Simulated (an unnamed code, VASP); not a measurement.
## One calculation of BaF2, two programs

The input POSCAR:

```
BaF2
1.0
    0.0000000000      2.9732772209      2.9732772209
    2.9732772209      0.0000000000      2.9732772209
    2.9732772209      2.9732772209      0.0000000000
Ba F
1 2
Direct
    0.0000000000      0.0000000000      0.0000000000
    0.2500000000      0.2500000000      0.2500000000
    0.7500000000      0.7500000000      0.7500000000
```

Contents of INCAR.step1:

```
SYSTEM = BaF2
ALGO = Normal
EDIFF = 1E-5
ENCUT = 660
GGA = PE
GGA_COMPAT = .FALSE.
ISMEAR = 0
LASPH = .TRUE.
LCHARG = .FALSE.
LREAL = .FALSE.
LWAVE = .TRUE.
NBANDS = 19
NELM = 120
PREC = Accurate
SIGMA = 0.01
```

Contents of INCAR.step2:

```
SYSTEM = BaF2
ALGO = Normal
EDIFF = 1E-6
ENCUT = 660
GGA_COMPAT = .FALSE.
ISIF = 2
ISMEAR = 0
ISTART = 1
LASPH = .TRUE.
LCHARG = .TRUE.
LELF = .TRUE.
LMIXTAU = .TRUE.
LREAL = .FALSE.
LVHAR = .TRUE.
LWAVE = .FALSE.
METAGGA = R2SCAN
NBANDS = 19
NELM = 120
PREC = Accurate
SIGMA = 0.01
```

File KPOINTS:

```
k-points
0
G
  8 8 8
  0 0 0
```

Input for the unnamed code:

```yaml
crystal:
  lattice:
    - [0.0, 2.9732772209, 2.9732772209]
    - [2.9732772209, 0.0, 2.9732772209]
    - [2.9732772209, 2.9732772209, 0.0]
  atoms:
    - { symbol: Ba, position: [0.0, 0.0, 0.0] }
    - { symbol: F, position: [0.25, 0.25, 0.25] }
    - { symbol: F, position: [0.75, 0.75, 0.75] }
kpoints:
  mp_grid: { grid: [8, 8, 8] }
  band_path:
    path:
      - [0.0, 0.0, 0.0]
      - [0.5, 0.0, 0.5]
      - [0.625, 0.25, 0.625]
      - [0.375, 0.375, 0.75]
      - [0.5, 0.5, 0.5]
      - [0.5, 0.25, 0.75]
      - [0.0, 0.244792, -0.244792]
    npoints: 1
hamiltonian:
  xc: r2scan
scf:
  occupations: { method: fixed }
  n_extra_bands: 4
output:
  forces: true
  stress: true
  eigenvalues: true
```

Change from the starting cell: hydrostatic strain -4.0%.

Alike in both runs: task single point; functional r2SCAN; k mesh 8 × 8 × 8; no spin polarisation.

```csv
,VASP,unnamed code
version,VASP 6.6.1,unnamed code
potentials or method,"VASP PAW PBE potentials, release 64 (Ba_sv, F)","plane waves, PAW"
plane-wave cutoff (eV),660,500
occupations,"gaussian, width 0.01 eV",fixed
valence electrons in the cell,24,24
```

```csv
,VASP,unnamed code,unnamed code less VASP
gap on the k mesh at the Fermi level (eV),7.83,7.92,+0.088
pressure (GPa),11.6,10.0,-1.64
```

VASP's potentials were made for PBE, not for r2SCAN.

Spin-orbit coupling is off throughout.

Time and hardware:

|  | unnamed code | VASP |
| --- | --- | --- |
| wall time | 1.9 s | not given |
| run on | 2 threads | 1 core |
| processor | AMD EPYC 7R13 (Zen 3) | Intel Xeon 6975P-C (Granite Rapids) |
| launch command | `dft run input.yaml --threads 2 --pin off --max-ram 20275MiB --backend cpu --events-out ev --progress --plain --runs-dir out` | `mpirun -np 1 vasp_std > vasp.out` |

Each run was timed once on a host shared with other jobs, which can slow it. A run may also have computed things that aren't shown. The unnamed code was a development build. These times show the scale of the cost.
